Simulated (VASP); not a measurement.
# ZnSe (P4/nmm) in VASP: notebook

ZnSe is run at these levels: LDA; tasks: single point, relaxation of cell and atoms.

Everything below comes from runs of VASP 6.6.1. Logs are shortened: lines on timing, memory, paths and dates and some standing lists are left out, and cuts for length are marked.

### 1 The cell of the first run

Symmetry: P4/nmm, No. 129, tetragonal system. Conventional cell: a = 3.982 Å, b = 3.982 Å, c = 5.256 Å, α = 90.00°, β = 90.00°, γ = 90.00°. Zn (site symmetry -4m2) has 4 Se at 2.48 Å and 4 Zn at 2.82 Å within 3.3 Å. Within 3.3 Å of Se (site symmetry 4mm) lie 4 Zn at 2.48 Å.

### 2 Single point, LDA

INCAR reads:

```
PREC = Accurate
ENCUT = 520
EDIFF = 1E-6
ISMEAR = 0
SIGMA = 0.02
LREAL = F
LASPH = T
NELM = 60
ALGO = Normal
ISIF = 2
LWAVE = F
LCHARG = F
NBANDS = 26
```

KPOINTS reads:

```
regular mesh
0
Gamma
  8 8 6
```

POSCAR reads:

```
ZnSe
1.0
    3.9824792206      0.0000000000      0.0000000000
    0.0000000000      3.9824792206      0.0000000000
    0.0000000000      0.0000000000      5.2561416084
Zn Se
2 2
Direct
    0.0000000000      0.0000000000      0.0000000000
    0.5000000000      0.5000000000      0.0000000000
    0.0000000000      0.5000000000      0.2797006019
    0.5000000000      0.0000000000      0.7202993981
```

Potentials or basis: VASP PAW LDA potentials, release 64 (Zn, Se).

The run is started by

```bash
$ cat potpaw_LDA.64/Zn/POTCAR potpaw_LDA.64/Se/POTCAR > POTCAR
$ mpirun -np 1 vasp_std > vasp.out
```

OUTCAR:

```text
PREC = Accurate
   ENCUT = 520
   EDIFF = 1E-6
   ISMEAR = 0
   LREAL = F
   LASPH = T
   NELM = 60
   ISIF = 2

 ion  position               nearest neighbor table
   1  0.000  0.000  0.000-   3 2.48   4 2.48   3 2.48   4 2.48   2 2.82   2 2.82   2 2.82   2 2.82

   2  0.500  0.500  0.000-   3 2.48   4 2.48   4 2.48   3 2.48   1 2.82   1 2.82   1 2.82   1 2.82

   3  0.000  0.500  0.280-   1 2.48   2 2.48   1 2.48   2 2.48
   4  0.500  0.000  0.720-   1 2.48   2 2.48   2 2.48   1 2.48

  LATTYP: Found a simple tetragonal cell.
 ALAT       =     3.9824792206
 C/A-ratio  =     1.3198164553

  Lattice vectors:

 A1 = (   3.9824792206,   0.0000000000,   0.0000000000)
 A2 = (   0.0000000000,   3.9824792206,   0.0000000000)
 A3 = (   0.0000000000,   0.0000000000,   5.2561416084)

Analysis of symmetry for initial positions (statically):
=====================================================================
 Subroutine PRICEL returns:
 Original cell was already a primitive cell.

 Routine SETGRP: Setting up the symmetry group for a
 simple tetragonal supercell.

 Subroutine GETGRP returns: Found 16 space group operations
 (whereof  8 operations were pure point group operations)
 out of a pool of 16 trial point group operations.

The static configuration has the point symmetry D_2d.
 The point group associated with its full space group is D_4h.

Analysis of symmetry for dynamics (positions and initial velocities):
=====================================================================
 Subroutine PRICEL returns:
 Original cell was already a primitive cell.

 Routine SETGRP: Setting up the symmetry group for a
 simple tetragonal supercell.

 Subroutine GETGRP returns: Found 16 space group operations
 (whereof  8 operations were pure point group operations)
 out of a pool of 16 trial point group operations.

The dynamic configuration has the point symmetry D_2d.
 The point group associated with its full space group is D_4h.

 Subroutine INISYM returns: Found 16 space group operations
 (whereof  8 operations are pure point group operations),
 and found     1 'primitive' translations

----------------------------------------------------------------------------------------

                                     Primitive cell

  volume of cell :      83.3631
[... 85 lines left out ...]
   ISTART =      0    job   : 0-new  1-cont  2-samecut
   ICHARG =      2    charge: 1-file 2-atom 10-const
   ISPIN  =      1    spin polarized calculation?
   LNONCOLLINEAR =      F non collinear calculations
   LSORBIT =      F    spin-orbit coupling
   LASPH  =      T    aspherical Exc in radial PAW
   ENCUT  =  520.0 eV  38.22 Ry    6.18 a.u.   7.40  7.40  9.77*2*pi/ulx,y,z
   NELM   =     60;   NELMIN=  2; NELMDL= -5     # of ELM steps
   EDIFF  = 0.1E-05   stopping-criterion for ELM
   LREAL  =      F    real-space projection
   EDIFFG = 0.1E-04   stopping-criterion for IOM
   NSW    =      0    number of steps for IOM
   IBRION =     -1    ionic relax: 0-MD 1-quasi-New 2-CG
   NFREE  =      0    steps in history (QN), initial steepest desc. (CG)
   ISIF   =      2    stress and relaxation
   ISYM   =      2    0-nonsym 1-usesym 2-fastsym
   POTIM  = 0.5000    time-step for ionic-motion
   TEBEG  =    0.0;   TEEND  =   0.0 temperature during run
   PSTRESS=    0.0 pullay stress
   NELECT =      36.0000    total number of electrons
   NUPDOWN=      -1.0000    fix difference up-down
   EMIN   =  10.00;   EMAX   =-10.00  energy-range for DOS
   EFERMI =   0.00;   METHOD = LEGACY
   ISMEAR =     0;   SIGMA  =   0.02  broadening in eV -4-tet -1-fermi 0-gaus
   EFERMI_NEDOS =   21; number of points for ismear=-14 and -15
   IALGO  =     38    algorithm
   IMIX   =      4    mixing-type and parameters
     AMIX     =   0.40;   BMIX     =  1.00
     AMIX_MAG =   1.60;   BMIX_MAG =  1.00
  volume/ion in A,a.u.               =      20.84       140.64
  Fermi-wavevector in a.u.,A,eV,Ry     =   1.237421  2.338387 20.833401  1.531212
  Thomas-Fermi vector in A             =   2.371989
   LORBIT       =      0    0 simple, 1 ext, 2 COOP (PROOUT), +10 PAW based schemes
   GGA     = CA    functional components
   LHFCALC =     F    Hartree Fock is set to
   AEXX    =    0.0000 exact exchange contribution
   IVDW    =     0    specifies the selected vdW correction
   LEPSILON=     F    determine dielectric tensor
   LRPA    =     F    only Hartree local field effects (RPA)
 non-spin polarized calculation
 Gauss-broadening in eV      SIGMA  =   0.02
  energy-cutoff  :      520.00
  volume of cell :       83.36
 maximum number of plane-waves:      2283
 NGX is ok and might be reduce to    30

 number of electron      36.0000051 magnetization

 Free energy of the ion-electron system (eV)
  ---------------------------------------------------
  ext. energy  EPLUGINS =         0.00000000
  ---------------------------------------------------
  free energy    TOTEN  =       -14.03029477 eV

  energy without entropy =      -14.03029477  energy(sigma->0) =      -14.03029477

 E-fermi :   2.4844     XC(G=0): -10.1413

 val. band max:        2.3633556326   @ k =   0.0000   0.0000   0.0000
 cond. band min:       3.9415070950   @ k =   0.0000   0.0000   0.0000
 fundamental gap:      1.5781514624
 Fermi energy:         2.4843590505

 k-point     1 :       0.0000    0.0000    0.0000
  band No.  band energies     occupation
      1     -11.5082      2.00000
      2     -10.0652      2.00000
      3      -5.1115      2.00000
      4      -5.0512      2.00000
      5      -4.9346      2.00000
      6      -4.9346      2.00000
[... 685 lines left out ...]
     25      11.3042      0.00000
     26      11.3042      0.00000

 [... further k-points ...]
[... 5 lines left out ...]
  --------------------------------------------------------------------------------------
  -------------------------------------------------------------------------------------
  Total        0.2350369      0.2350369      0.2188460      0.0000000      0.0000000     -0.0000000
  in kB        4.5172336      4.5172336      4.2060570      0.0000000      0.0000000     -0.0000000
  external PRESSURE =       4.4135081 kB  Pullay stress =       0.0000000 kB

 VOLUME and BASIS-vectors are now :
 -----------------------------------------------------------------------------
  energy-cutoff  :      520.00
  volume of cell :       83.36
      direct lattice vectors                 reciprocal lattice vectors
     3.982479221  0.000000000  0.000000000     0.251099866  0.000000000  0.000000000
     0.000000000  3.982479221  0.000000000     0.000000000  0.251099866  0.000000000
     0.000000000  0.000000000  5.256141608     0.000000000  0.000000000  0.190253626

 POSITION                                       TOTAL-FORCE (eV/Angst)
 -----------------------------------------------------------------------------------
      0.00000      0.00000      0.00000         0.000000      0.000000      0.000000
      1.99124      1.99124      0.00000         0.000000     -0.000000      0.000000
      0.00000      1.99124      1.47015        -0.000000     -0.000000      0.069667
      1.99124      0.00000      3.78600         0.000000      0.000000     -0.069667
 -----------------------------------------------------------------------------------
    total drift:                                0.000000      0.000000     -0.000000

  FREE ENERGIE OF THE ION-ELECTRON SYSTEM (eV)
  ---------------------------------------------------
  free  energy   TOTEN  =       -14.0302947707 eV

  energy  without entropy=      -14.0302947707  energy(sigma->0) =      -14.03029477
```

Wall time 38 s (1 thread of Intel Xeon 6975P-C (Granite Rapids), shared host); peak memory 0.23 GiB.

What came out:

```
Free energy            : -14.0303 eV
Pressure               : 0.4 GPa
Largest force          : 0.070 eV/Å
Band gap on the k mesh : 1.58 eV
```

Forces in eV/Å, atoms in the order of the input:
```
Zn   0.000  0.000  0.000
Zn   0.000  0.000  0.000
Se   0.000  0.000  0.070
Se   0.000  0.000 -0.070
```

A k mesh can miss the band edges.

### 3 Single point, LDA

INCAR reads:

```
PREC = Accurate
ENCUT = 520
EDIFF = 1E-6
ISMEAR = 0
SIGMA = 0.05
LREAL = False
LASPH = True
NELM = 100
ALGO = Normal
ISIF = 2
LWAVE = False
LCHARG = True
GGA = CA
LELF = True
LVHAR = True
NBANDS = 26
```

KPOINTS is that of step 2.

POSCAR is that of step 2.

Potentials or basis: VASP PAW LDA potentials, release 64 (Zn, Se).

The run is started by

```bash
$ cat potpaw_LDA.64/Zn/POTCAR potpaw_LDA.64/Se/POTCAR > POTCAR
$ mpirun -np 1 vasp_std > vasp.out
```

Wall time 43 s (1 thread of Intel Xeon 6975P-C (Granite Rapids), shared host); peak memory 0.23 GiB.

The run converged. Its results:

| Quantity | Value |
| --- | --- |
| Free energy | -14.0303 eV |
| Pressure | 0.4 GPa |
| Largest force | 0.070 eV/Å |
| Band gap on the k mesh | 1.58 eV |

Forces in eV/Å, atoms in the order of the input:
```
Zn   0.000  0.000  0.000
Zn   0.000  0.000  0.000
Se   0.000  0.000  0.070
Se   0.000  0.000 -0.070
```

Levels at points of the mesh, in eV from the valence-band top:
| k point | band 14 | band 15 | band 16 | band 17 | band 18 | band 19 | band 20 | band 21 | band 22 | band 23 |
| --- | --- | --- | --- | --- | --- | --- | --- | --- | --- | --- |
| (0.00, 0.00, 0.00) | -2.86 | -2.86 | -0.22 | 0.00 | 0.00 | 1.58 | 1.59 | 2.51 | 5.36 | 5.36 |
| (0.50, 0.00, 0.00) | -4.82 | -2.42 | -2.42 | -1.18 | -1.18 | 3.58 | 3.58 | 5.36 | 5.36 | 6.68 |
| (0.50, 0.50, 0.00) | -4.93 | -2.60 | -2.60 | -2.24 | -2.24 | 2.53 | 2.53 | 2.90 | 2.90 | 10.67 |
| (0.00, 0.00, 0.50) | -2.35 | -2.35 | -1.78 | -0.90 | -0.90 | 1.94 | 3.34 | 4.37 | 4.42 | 6.53 |
| (0.50, 0.00, 0.50) | -5.78 | -1.07 | -1.07 | -0.74 | -0.74 | 2.19 | 2.19 | 5.55 | 5.55 | 5.96 |
| (0.50, 0.50, 0.50) | -4.50 | -3.52 | -3.52 | -3.26 | -3.26 | 5.03 | 5.03 | 5.40 | 5.40 | 8.36 |

A k mesh can miss the band edges.

### 4 Relaxation of cell and atoms, LDA

This run uses another cell than the first one, of 20.94 Å³/atom.

INCAR reads:

```
SYSTEM = ZnSe
  ALGO = Normal
  EDIFF = 1E-7
  EDIFFG = -0.005
  ENCUT = 600
  IBRION = 2
  ISIF = 3
  ISMEAR = 0
  LASPH = .TRUE.
  LCHARG = .FALSE.
  LREAL = .FALSE.
  LWAVE = .FALSE.
  NELM = 100
  NSW = 100
  PREC = Accurate
  SIGMA = 0.02
```

KPOINTS reads:

```
k-points
0
G
  8 8 6
  0 0 0
```

POSCAR reads:

```
ZnSe
1.0
    3.9886267575      0.0000000000      0.0000000000
    0.0000000000      3.9886267575      0.0000000000
    0.0000000000      0.0000000000      5.2656487978
Zn Se
2 2
Direct
    0.0000000000      0.0000000000      0.0000000000
    0.5000000000      0.5000000000      0.0000000000
    0.0000000000      0.5000000000      0.2791110291
    0.5000000000      0.0000000000      0.7208889709
```

The run is started by

```bash
$ cat potpaw_LDA.64/Zn/POTCAR potpaw_LDA.64/Se/POTCAR > POTCAR
$ mpirun -np 1 vasp_std > vasp.out
```

Run time: 2.5 min. Hardware: 1 thread of Intel Xeon 6975P-C (Granite Rapids), shared host; peak memory 0.26 GiB.

The run converged. Its results:

| Item | Value |
| --- | --- |
| Free energy | -14.0308 eV |
| Relaxed volume | 20.95 Å³/atom |
| Relaxed cell | a = 3.988 Å, b = 3.988 Å, c = 5.268 Å, α = 90.00°, β = 90.00°, γ = 90.00° |
| Space group after relaxing (to 0.1 Å) | P4/nmm (No. 129) |
| Energy gained by relaxing | 0.1 meV/atom |
| Ionic steps | 8 |
| Pressure after relaxing | 0.0 GPa |
| Largest force after relaxing | 0.004 eV/Å |
| Band gap on the k mesh | 1.57 eV |

Forces on the atoms (eV/Å):
```
Zn   0.000  0.000  0.000
Zn   0.000  0.000  0.000
Se   0.000  0.000  0.004
Se   0.000  0.000 -0.004
```

The path:
```tsv
step	energy change (eV)	largest force (eV/Å)	pressure (GPa)	volume (Å³)
1	0.0000	0.0506	0.16	83.77
2	-0.0001	0.0082	-0.15	84.03
3	-0.0002	0.0107	-0.05	83.95
4	-0.0002	0.0126	-0.03	83.94
5	-0.0002	0.0118	-0.04	83.94
6	-0.0002	0.0096	-0.03	83.90
7	-0.0002	0.0028	0.02	83.78
8	-0.0002	0.0037	0.00	83.79
```

Final structure:
```yaml
crystal:
  lattice:
    - [3.98834, 0.00000, 0.00000]
    - [0.00000, 3.98834, 0.00000]
    - [0.00000, 0.00000, 5.26766]
  atoms:
    - { symbol: Zn, position: [0.00000, 0.00000, 0.00000] }
    - { symbol: Zn, position: [0.50000, 0.50000, 0.00000] }
    - { symbol: Se, position: [0.00000, 0.50000, 0.27987] }
    - { symbol: Se, position: [0.50000, 0.00000, 0.72013] }
```

Levels at points of the mesh, in eV from the valence-band top:
| k point | band 14 | band 15 | band 16 | band 17 | band 18 | band 19 | band 20 | band 21 | band 22 |
| --- | --- | --- | --- | --- | --- | --- | --- | --- | --- |
| (0.00, 0.00, 0.00) | -2.84 | -2.84 | -0.22 | 0.00 | 0.00 | 1.57 | 1.58 | 2.53 | 5.35 |
| (0.50, 0.00, 0.00) | -4.80 | -2.41 | -2.41 | -1.17 | -1.17 | 3.58 | 3.58 | 5.34 | 5.34 |
| (0.50, 0.50, 0.00) | -4.91 | -2.59 | -2.59 | -2.22 | -2.22 | 2.53 | 2.53 | 2.89 | 2.89 |
| (0.00, 0.00, 0.50) | -2.33 | -2.33 | -1.77 | -0.89 | -0.89 | 1.94 | 3.33 | 4.38 | 4.39 |
| (0.50, 0.00, 0.50) | -5.75 | -1.06 | -1.06 | -0.73 | -0.73 | 2.18 | 2.18 | 5.55 | 5.55 |
| (0.50, 0.50, 0.50) | -4.48 | -3.49 | -3.49 | -3.24 | -3.24 | 5.01 | 5.01 | 5.37 | 5.37 |

A k mesh can miss the band edges.

### 5 Overview

```csv
task,cell,cutoff (eV),smearing,gap on the mesh (eV),pressure (GPa),largest force (eV/Å)
single point,"a = 3.982, b = 3.982, c = 5.256 Å, 4 atoms, atomic positions A",520,gaussian 0.02 eV,1.58,0.4,0.07
single point,"a = 3.982, b = 3.982, c = 5.256 Å, 4 atoms, atomic positions A",520,gaussian 0.05 eV,1.58,0.4,0.07
relaxation of cell and atoms,"relaxed from a = 3.989, b = 3.989, c = 5.266 Å, 4 atoms, atomic positions B",600,gaussian 0.02 eV,1.57,0.0,-
```

Alike in all rows: level LDA; potentials or basis VASP PAW LDA potentials, release 64 (Zn, Se); no spin polarisation; k mesh 8 × 8 × 6.

Total energies depend on the potentials used, so only differences within one code and one set of settings carry meaning.
